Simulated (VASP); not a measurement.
# Ta (P6/mmm) in VASP: single point with PBE

Aim: the single point of Ta with PBE.

All numbers are computed with VASP 6.6.1; they aren't measurements. Logs are shortened: lines on timing, memory, paths and dates and some standing lists are left out, and cuts for length are marked.

## Step 1: The cell of the first run

It takes space group P6/mmm (No. 191, hexagonal). Conventional cell: a = 2.891 Å, b = 2.891 Å, c = 2.732 Å, α = 90.00°, β = 90.00°, γ = 120.00°. Ta (site symmetry 6/mmm) has 8 Ta at 2.73 to 2.89 Å within 3.6 Å.

This isn't the form of Ta at room conditions, which is bcc.

## Step 2: Single point, PBE (19.77 Å³/atom)

INCAR

```
ALGO     = Normal         # electronic algorithm
EDIFF    = 1E-6           # SCF threshold, eV
ENCUT    = 500            # plane-wave cutoff, eV
GGA      = PE             # functional
GGA_COMPAT= F            
ISIF     = 2              # what is computed and relaxed
ISMEAR   = -1             # smearing method
LASPH    = T              # aspherical terms in the spheres
LCHARG   = F              # write CHGCAR
LREAL    = F              # projectors in reciprocal space
LWAVE    = F              # write WAVECAR
NBANDS   = 12             # bands
NELM     = 120            # most SCF steps
PREC     = Accurate       # precision mode
SIGMA    = 0.05           # smearing width, eV
```

KPOINTS

```
k-points
0
Gamma
  17 17 16
```

POSCAR

```
Ta
1.0
    2.8910498964      0.0000000000      0.0000000000
   -1.4455249482      2.5037226539      0.0000000000
    0.0000000000      0.0000000000      2.7318675026
Ta
1
Direct
    0.0000000000      0.0000000000      0.0000000000
```

Potentials or basis: VASP PAW PBE potentials, release 64 (Ta_pv).

Launch:

```console
> cat potpaw_PBE.64/Ta_pv/POTCAR > POTCAR
> mpirun -np 1 vasp_std > vasp.out
```

OUTCAR:

```text
EDIFF = 1E-6
   ENCUT = 500
   GGA = PE
   ISIF = 2
   ISMEAR = -1
   LASPH = T
   LREAL = F
   NELM = 120
   PREC = Accurate

 ion  position               nearest neighbor table
   1  0.000  0.000  0.000-

  LATTYP: Found a hexagonal cell.
 ALAT       =     2.8910498964
 C/A-ratio  =     0.9449395896

  Lattice vectors:

 A1 = (   2.8910498964,   0.0000000000,   0.0000000000)
 A2 = (  -1.4455249482,   2.5037226539,   0.0000000000)
 A3 = (   0.0000000000,   0.0000000000,   2.7318675026)

Analysis of symmetry for initial positions (statically):
=====================================================================
 Subroutine PRICEL returns:
 Original cell was already a primitive cell.

 Routine SETGRP: Setting up the symmetry group for a
 hexagonal supercell.

 Subroutine GETGRP returns: Found 24 space group operations
 (whereof 24 operations were pure point group operations)
 out of a pool of 24 trial point group operations.

The static configuration has the point symmetry D_6h.

Analysis of symmetry for dynamics (positions and initial velocities):
=====================================================================
 Subroutine PRICEL returns:
 Original cell was already a primitive cell.

 Routine SETGRP: Setting up the symmetry group for a
 hexagonal supercell.

 Subroutine GETGRP returns: Found 24 space group operations
 (whereof 24 operations were pure point group operations)
 out of a pool of 24 trial point group operations.

The dynamic configuration has the point symmetry D_6h.

 Subroutine INISYM returns: Found 24 space group operations
 (whereof 24 operations are pure point group operations),
 and found     1 'primitive' translations

----------------------------------------------------------------------------------------

                                     Primitive cell

  volume of cell :      19.7743

  direct lattice vectors                    reciprocal lattice vectors
     2.891049896  0.000000000  0.000000000     0.345895102  0.199702630  0.000000000
    -1.445524948  2.503722654  0.000000000     0.000000000  0.399405261  0.000000000
     0.000000000  0.000000000  2.731867503     0.000000000  0.000000000  0.366049964

  length of vectors
     2.891049896  2.891049896  2.731867503     0.399405261  0.399405261  0.366049964

  position of ions in fractional coordinates (direct lattice)
     0.000000000  0.000000000  0.000000000

  ion indices of the primitive-cell ions
   primitive index   ion index
                 1           1

----------------------------------------------------------------------------------------

 KPOINTS: k-points

Automatic generation of k-mesh.
 Grid dimensions read from file:
 generate k-points for:   17   17   16

 Generating k-lattice:

  Cartesian coordinates                     Fractional coordinates (reciprocal lattice)
     0.020346771  0.011747214  0.000000000     0.058823529  0.000000000  0.000000000
     0.000000000  0.023494427  0.000000000     0.000000000  0.058823529  0.000000000
     0.000000000  0.000000000  0.022878123     0.000000000  0.000000000  0.062500000

  Length of vectors
     0.023494427  0.023494427  0.022878123

  Shift w.r.t. Gamma in fractional coordinates (k-lattice)
     0.000000000  0.000000000  0.000000000

 Subroutine IBZKPT returns following result:
 ===========================================

 Found    297 irreducible k-points:

 Following reciprocal coordinates:
            Coordinates               Weight
  0.000000  0.000000  0.000000      1.000000
  0.058824 -0.000000  0.000000      6.000000
  0.117647  0.000000  0.000000      6.000000
  0.176471 -0.000000  0.000000      6.000000
  0.235294  0.000000  0.000000      6.000000
  0.294118  0.000000  0.000000      6.000000
[... 16 lines left out ...]
  0.411765  0.117647  0.000000     12.000000
  0.176471  0.176471  0.000000      6.000000
 [... further k-points ...]
   k-points           NKPTS =    297   k-points in BZ     NKDIM =    297   number of bands    NBANDS=     12
   number of dos      NEDOS =    301   number of ions     NIONS =      1
   total plane-waves  NPLWV =  11520
   dimension x,y,z NGX =    24 NGY =   24 NGZ =   20
   dimension x,y,z NGXF=    48 NGYF=   48 NGZF=   40
   ions per type =               1
   NGX,Y,Z   is equivalent  to a cutoff of  13.80, 13.80, 12.17 a.u.
   NGXF,Y,Z  is equivalent  to a cutoff of  27.60, 27.60, 24.34 a.u.
 SYSTEM =  unknown system
   PREC   = accura    normal or accurate (medium, high low for compatibility)
   ISTART =      0    job   : 0-new  1-cont  2-samecut
   ICHARG =      2    charge: 1-file 2-atom 10-const
   ISPIN  =      1    spin polarized calculation?
   LNONCOLLINEAR =      F non collinear calculations
   LSORBIT =      F    spin-orbit coupling
   LASPH  =      T    aspherical Exc in radial PAW
   ENCUT  =  500.0 eV  36.75 Ry    6.06 a.u.   5.27  5.27  4.98*2*pi/ulx,y,z
   NELM   =    120;   NELMIN=  2; NELMDL= -5     # of ELM steps
   EDIFF  = 0.1E-05   stopping-criterion for ELM
   LREAL  =      F    real-space projection
   EDIFFG = 0.1E-04   stopping-criterion for IOM
   NSW    =      0    number of steps for IOM
   IBRION =     -1    ionic relax: 0-MD 1-quasi-New 2-CG
   NFREE  =      0    steps in history (QN), initial steepest desc. (CG)
   ISIF   =      2    stress and relaxation
   ISYM   =      2    0-nonsym 1-usesym 2-fastsym
   POTIM  = 0.5000    time-step for ionic-motion
   TEBEG  =    0.0;   TEEND  =   0.0 temperature during run
   PSTRESS=    0.0 pullay stress
   NELECT =      11.0000    total number of electrons
   NUPDOWN=      -1.0000    fix difference up-down
   EMIN   =  10.00;   EMAX   =-10.00  energy-range for DOS
   EFERMI =   0.00;   METHOD = LEGACY
   ISMEAR =    -1;   SIGMA  =   0.05  broadening in eV -4-tet -1-fermi 0-gaus
   EFERMI_NEDOS =   21; number of points for ismear=-14 and -15
   IALGO  =     38    algorithm
   IMIX   =      4    mixing-type and parameters
     AMIX     =   0.40;   BMIX     =  1.00
     AMIX_MAG =   1.60;   BMIX_MAG =  1.00
  volume/ion in A,a.u.               =      19.77       133.44
  Fermi-wavevector in a.u.,A,eV,Ry     =   1.346393  2.544314 24.664297  1.812775
  Thomas-Fermi vector in A             =   2.474229
   LORBIT       =      0    0 simple, 1 ext, 2 COOP (PROOUT), +10 PAW based schemes
   GGA     = PE    functional components
   LHFCALC =     F    Hartree Fock is set to
   AEXX    =    0.0000 exact exchange contribution
   IVDW    =     0    specifies the selected vdW correction
   LEPSILON=     F    determine dielectric tensor
   LRPA    =     F    only Hartree local field effects (RPA)
 non-spin polarized calculation
  energy-cutoff  :      500.00
  volume of cell :       19.77
 maximum number of plane-waves:       514
 NGX is ok and might be reduce to    24

 number of electron      11.0000003 magnetization

 Free energy of the ion-electron system (eV)
  ---------------------------------------------------
  ext. energy  EPLUGINS =         0.00000000
  ---------------------------------------------------
  free energy    TOTEN  =       -11.13125730 eV

  energy without entropy =      -11.12360127  energy(sigma->0) =      -11.12742929

 E-fermi :   5.1533     XC(G=0): -12.0807

 val. band max:        5.1529654841   @ k =   0.4706   0.0000   0.0625
 cond. band min:       5.1582844150   @ k =   0.1765   0.1176   0.5000
 fundamental gap:      0.0053189308
 Fermi energy:         5.1532747979

 k-point     1 :       0.0000    0.0000    0.0000
  band No.  band energies     occupation
      1     -28.5971      2.00000
      2     -28.5971      2.00000
      3     -28.5434      2.00000
      4      -2.7074      2.00000
      5       2.2186      2.00000
      6       5.6065      0.00023
      7       5.6065      0.00023
      8      11.1449      0.00000
      9      11.1449      0.00000
     10      17.6777      0.00000
     11      19.1793      0.00000
     12      19.2097      0.00000

 k-point     2 :       0.0588   -0.0000    0.0000
  band No.  band energies     occupation
      1     -28.6354      2.00000
      2     -28.6057      2.00000
      3     -28.5394      2.00000
      4      -2.5758      2.00000
      5       2.2772      2.00000
      6       5.4470      0.00561
      7       5.7336      0.00002
      8      10.9366      0.00000
      9      11.1154      0.00000
     10      18.0161      0.00000
     11      19.2093      0.00000
     12      19.5030      0.00000

 k-point     3 :       0.1176    0.0000    0.0000
  band No.  band energies     occupation
      1     -28.7439      2.00000
      2     -28.6301      2.00000
      3     -28.5280      2.00000
      4      -2.1963      2.00000
      5       2.4441      2.00000
      6       5.0426      1.80294
      7       6.1107      0.00000
      8      10.4071      0.00000
      9      11.0318      0.00000
     10      18.9230      0.00000
     11      19.2079      0.00000
     12      20.3670      0.00000

 k-point     4 :       0.1765   -0.0000    0.0000
  band No.  band energies     occupation
      1     -28.9052      2.00000
      2     -28.6669      2.00000
      3     -28.5107      2.00000
      4      -1.6157      2.00000
      5       2.6786      2.00000
      6       4.5722      1.99998
      7       6.7237      0.00000
      8       9.7344      0.00000
      9      10.9079      0.00000
     10      19.1933      0.00000
     11      19.5777      0.00000
     12      20.7579      0.00000

 k-point     5 :       0.2353    0.0000    0.0000
  band No.  band energies     occupation
      1     -29.0948      2.00000
      2     -28.7110      2.00000
      3     -28.4898      2.00000
      4      -0.9150      2.00000
      5       2.8549      2.00000
      6       4.2891      2.00000
      7       7.5476      0.00000
      8       9.0551      0.00000
      9      10.7626      0.00000
     10      18.2627      0.00000
     11      19.2220      0.00000
     12      21.5045      0.00000
[... 228 lines left out ...]
      1     -29.4401      2.00000
      2     -28.8720      2.00000
      3     -28.4430      2.00000
      4       0.7447      2.00000
      5       2.9014      2.00000
      6       4.4117      2.00000
      7       8.0199      0.00000
      8      10.1105      0.00000
      9      10.1647      0.00000
     10      15.5820      0.00000
     11      18.1197      0.00000
     12      19.2160      0.00000

 k-point    22 :       0.3529    0.1176    0.0000
  band No.  band energies     occupation
      1     -29.5448      2.00000
      2     -28.9119      2.00000
      3     -28.4292      2.00000
      4       1.0721      2.00000
      5       2.9397      2.00000
      6       4.8682      1.99333
      7       7.7395      0.00000
      8      10.0278      0.00000
      9      11.0991      0.00000
     10      14.6927      0.00000
     11      17.2307      0.00000
     12      19.2149      0.00000

 k-point    23 :       0.4118    0.1176    0.0000
  band No.  band energies     occupation
      1     -29.6003      2.00000
      2     -28.9333      2.00000
      3     -28.4217      2.00000
      4       1.1691      2.00000
      5       3.0550      2.00000
      6       5.1645      0.88848
      7       7.5956      0.00000
      8       9.9555      0.00000
      9      11.7783      0.00000
     10      14.1421      0.00000
     11      16.6494      0.00000
     12      19.2145      0.00000

 k-point    24 :       0.1765    0.1765    0.0000
  band No.  band energies     occupation
      1     -29.2662      2.00000
      2     -28.8331      2.00000
      3     -28.4631      2.00000
      4       0.1386      2.00000
      5       3.4226      2.00000
      6       3.4718      2.00000
      7       8.5211      0.00000
      8       8.9976      0.00000
      9      10.2826      0.00000
     10      16.9168      0.00000
     11      18.8036      0.00000
     12      19.2182      0.00000

 [... further k-points ...]

------------------------ aborting loop because EDIFF is reached ----------------------------------------

  FORCE on cell =-STRESS in cart. coord.  units (eV):
  Direction    XX          YY          ZZ          XY          YZ          ZX
  --------------------------------------------------------------------------------------
  -------------------------------------------------------------------------------------
  Total        0.0077822      0.0077822      0.0177654      0.0000000     -0.0000000      0.0000000
  in kB        0.6305394      0.6305394      1.4394092      0.0000000     -0.0000000      0.0000000
  external PRESSURE =       0.9001627 kB  Pullay stress =       0.0000000 kB

 VOLUME and BASIS-vectors are now :
 -----------------------------------------------------------------------------
  energy-cutoff  :      500.00
  volume of cell :       19.77
      direct lattice vectors                 reciprocal lattice vectors
     2.891049896  0.000000000  0.000000000     0.345895102  0.199702630  0.000000000
    -1.445524948  2.503722654  0.000000000     0.000000000  0.399405261  0.000000000
     0.000000000  0.000000000  2.731867503     0.000000000  0.000000000  0.366049964

 POSITION                                       TOTAL-FORCE (eV/Angst)
 -----------------------------------------------------------------------------------
      0.00000      0.00000      0.00000         0.000000      0.000000      0.000000
 -----------------------------------------------------------------------------------
    total drift:                                0.000000     -0.000000      0.000000

  FREE ENERGIE OF THE ION-ELECTRON SYSTEM (eV)
  ---------------------------------------------------
  free  energy   TOTEN  =       -11.1312573011 eV

  energy  without entropy=      -11.1236012697  energy(sigma->0) =      -11.12742929
```

Wall time 26 s (1 thread of Intel Xeon (Emerald Rapids), shared host); peak memory 0.18 GiB.

Results:

* Free energy: -11.1313 eV
* Pressure: 0.1 GPa
* Band gap on the k mesh: zero (an odd number of electrons rules out a gap without spin polarisation)

Levels at points of the mesh, in eV from the Fermi level:
```
           k point  band 2  band 3  band 4  band 5  band 6  band 7  band 8  band 9
(0.00, 0.00, 0.00)  -33.75  -33.70   -7.86   -2.93    0.45    0.45    5.99    5.99
(0.00, 0.00, 0.50)  -33.64  -33.64   -4.44   -0.49    1.30    1.30    2.48    2.48
```

Caveat: spin-orbit coupling is left out, which moves the levels of the heavy elements.
